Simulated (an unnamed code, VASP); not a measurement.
SnO2: VASP beside the unnamed code

```
Sn O
1.0
     1.55376    0.89706    4.34913
    -1.55376    0.89706    4.34913
     0.00000   -1.79413    4.34913
Sn O
1 2
Cartesian
  0.0000 0.0000 6.5237
  0.0000 0.0000 3.1991
  0.0000 0.0000 9.8483
```

Alike in both runs: task single point; functional LDA; k mesh 12 × 12 × 12; occupations gaussian, width 0.05 eV; no spin polarisation.

|  | VASP | unnamed code |
| --- | --- | --- |
| version | VASP 6.6.1 | unnamed code |
| potentials or method | VASP PAW LDA potentials, release 64 (Sn_d, O) | scalar-relativistic, plane waves, PAW |
| plane-wave cutoff (eV) | 520 | 420 |
| valence electrons in the cell | 26 | 26 |

|  | VASP | unnamed code | unnamed code less VASP |
| --- | --- | --- | --- |
| gap on the k mesh at the Fermi level (eV) | 2.22 | 2.22 | +0.004 |
| least direct gap on the mesh (eV) | 2.25 | 2.25 | -0.003 |
| pressure (GPa) | 7.9 | 6.8 | -1.16 |
| traceless stress, the component that is largest in VASP (GPa) | -8.54 | -7.86 | +0.679 |
| rms of the force components (eV/Å) | 0.030 | 0.067 | +0.0374 |

LDA's correlation is that of Perdew and Zunger in VASP and of Perdew and Wang (1992) in the unnamed code. Atom by atom the forces differ by 0.037 eV/Å (rms over components).

Cost of the runs:

|  | VASP | unnamed code |
| --- | --- | --- |
| wall time | not given | 5.2 s |
| run on | 1 core | 1 thread |
| processor | Intel Xeon Platinum 8488C (Sapphire Rapids) | Arm Neoverse V2 |
| launch command | `mpirun -np 1 vasp_std > vasp.out` | `dft run input.yaml --threads 1 --pin off --max-ram 2560MiB --backend cpu --events-out ev --progress --plain --runs-dir out` |

Each run was timed once on a shared host, so it is rough. A run may also have computed things that aren't shown. The unnamed code was a development build.
